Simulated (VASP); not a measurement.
Here is a VASP 6.6.1 calculation.

Contents of INCAR:

```
PREC     = Accurate       # precision mode
ENCUT    = 500            # plane-wave cutoff, eV
EDIFF    = 1E-7           # SCF threshold, eV
ISMEAR   = 1              # smearing method
SIGMA    = 0.1            # smearing width, eV
LREAL    = False          # projectors in reciprocal space
LASPH    = True           # aspherical terms in the spheres
NELM     = 120            # most SCF steps
ALGO     = Normal         # electronic algorithm
ISIF     = 3              # what is computed and relaxed
LWAVE    = False          # write WAVECAR
LCHARG   = False          # write CHGCAR
GGA      = PE             # functional
IBRION   = 2              # ionic algorithm
NSW      = 50             # ionic steps
EDIFFG   = -0.02          # ionic threshold
PSTRESS  = 200.0        
GGA_COMPAT= False        
NELMIN   = 4
```

Contents of KPOINTS:

```
Automatic mesh
0
Gamma
  9 9 5
```

Contents of POSCAR:

```
Ir
1.0
    2.7100000000      0.0000000000      0.0000000000
   -1.3550000000      2.3469288443      0.0000000000
    0.0000000000      0.0000000000      4.4254300000
Ir
2
Direct
    0.3333333333      0.6666666667      0.2500000000
    0.6666666667      0.3333333333      0.7500000000
```

Potentials or basis: VASP PAW PBE potentials, release 64 (Ir).

Run with:

```bash
$ cat potpaw_PBE.64/Ir/POTCAR > POTCAR
$ mpirun -np 1 vasp_std > vasp.out
```

(1) What does it give for the band gap on the k mesh?

(2) Predict the relaxed cell.

(3) What does it give for the space group after relaxing (to 0.1 Å)?

(4) What does it give for the relaxed volume?

Answers

(1) zero (bands 9 and 10 overlap by 3.22 eV).

(2) a = 2.703 Å, b = 2.703 Å, c = 4.382 Å, α = 90.00°, β = 90.00°, γ = 120.00°.

(3) P6_3/mmc (No. 194).

(4) 13.86 Å³/atom.

Caveat: the cell is relaxed towards a set pressure, so the run minimises the enthalpy, not the energy; spin-orbit coupling is left out, which moves the levels of the heavy elements.

Timing: the PBE cell relaxation behind this (2 atoms in its input) took 71 s of wall time on one MPI rank of Intel Xeon 8481C. The host was shared with other jobs, which can slow a run.
